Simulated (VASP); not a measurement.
Input of a VASP 6.6.1 run:

Contents of INCAR:

```
  ALGO = Normal
  EDIFF = 1E-6
  ENCUT = 520
  GGA = PE
  ISIF = 2
  ISMEAR = -1
  ISYM = 0
  IVDW = 12
  LASPH = True
  LCHARG = False
  LREAL = Auto
  LWAVE = False
  NBANDS = 74
  NELM = 100
  PREC = Accurate
  SIGMA = 0.062
```

KPOINTS

```
Automatic mesh
0
Gamma
  1 1 1
  0.25 0.25 0.25
```

POSCAR

```
NaLi3S2
1.0
    7.4298500000      0.0771240000      0.0832730000
    0.0771240000      7.6507920000      0.0452550000
    0.0832730000      0.0452550000      7.3555290000
Li S Na
12 8 4
Direct
    1.0202551485      0.6962158074      0.3564581210
    0.2123718745      0.8573951885      0.5269424861
    0.3761280682      0.0079695604     -0.0377405860
    0.6119642124      0.6970293763      0.4276896794
    1.1455226370      0.3483214750      0.8799813861
    0.3021994770      0.2777143708      0.5933108250
    0.3860692095      0.5781027323      0.6465371586
    0.3149974815      0.4685198335      0.2243805102
    0.5677186823      0.0383884598      0.3194153802
    0.9088170245      0.3921857884      0.4652635741
    0.6460505366      0.1605228925      0.6570707518
    0.0371248426      1.0743036540      0.3014469647
    0.0461130495      0.6142423711      0.6438837356
    0.3193826525      0.8424993039      0.2227598780
    0.4886957958      0.8699970275      0.6631428031
    1.0106987392      0.1131517268      0.6151484689
    0.0525499183      0.3567614901      0.1722060737
    0.4505982018      0.3221855532      0.9038429226
    0.8078679265      0.8483820812      0.2163110067
    0.5336255608      0.4062124537      0.4217140948
    0.8253958912      0.8718565786      0.7744079234
    0.1399128944      0.7009409648      0.9894781123
    0.6286984331      0.6187213318      0.0308705413
    0.7601035134      0.2021082390      0.0805364905
```

Potentials or basis: VASP PAW PBE potentials, release 64 (Li_sv, S, Na_pv).

Run with:

```sh
$ cat potpaw_PBE.64/Li_sv/POTCAR potpaw_PBE.64/S/POTCAR potpaw_PBE.64/Na_pv/POTCAR > POTCAR
$ mpirun -np 1 vasp_std > vasp.out
```

**Question.** What does it give for the largest force?

**Answer.** 1.334 eV/Å.

**Question.** Predict the dispersion energy per atom.

**Answer.** -0.254 eV.

Forces in eV/Å, atoms in the order of the input:
```
Li   0.183 -0.282 -0.578
Li   0.104  0.598  0.550
Li   0.055  0.312 -0.457
Li   0.096  0.366 -0.271
Li  -0.638 -0.237 -0.381
Li  -0.365 -0.542 -0.130
Li  -0.067 -0.015  0.420
Li   0.472 -0.075 -0.094
Li  -0.657 -0.502  0.486
Li  -0.049 -0.332  0.258
Li  -0.078  0.515 -0.021
Li   0.263 -0.301 -0.110
S    0.455 -0.690  0.626
S    0.120  0.056  0.341
S    0.411  0.484  0.704
S    0.040  0.725  0.474
S   -0.886  0.526  0.262
S    0.536 -0.017 -0.217
S   -0.122  0.936 -0.752
S    0.887 -0.989 -0.121
Na   0.224 -0.382  0.088
Na  -0.699 -0.220 -0.623
Na  -0.211 -0.216 -0.068
Na  -0.072  0.280 -0.384
```

Caveat: the k points lie up to 0.85 Å⁻¹ apart, too coarse for converged energies, forces and pressures; the atoms stand as in a frame of molecular dynamics.

Timing: the PBE+D3(BJ) single point behind this (24 atoms in its input) took 44 s (wall time) on one MPI rank of Intel Xeon 6975P-C (Granite Rapids). The host was shared with other jobs.
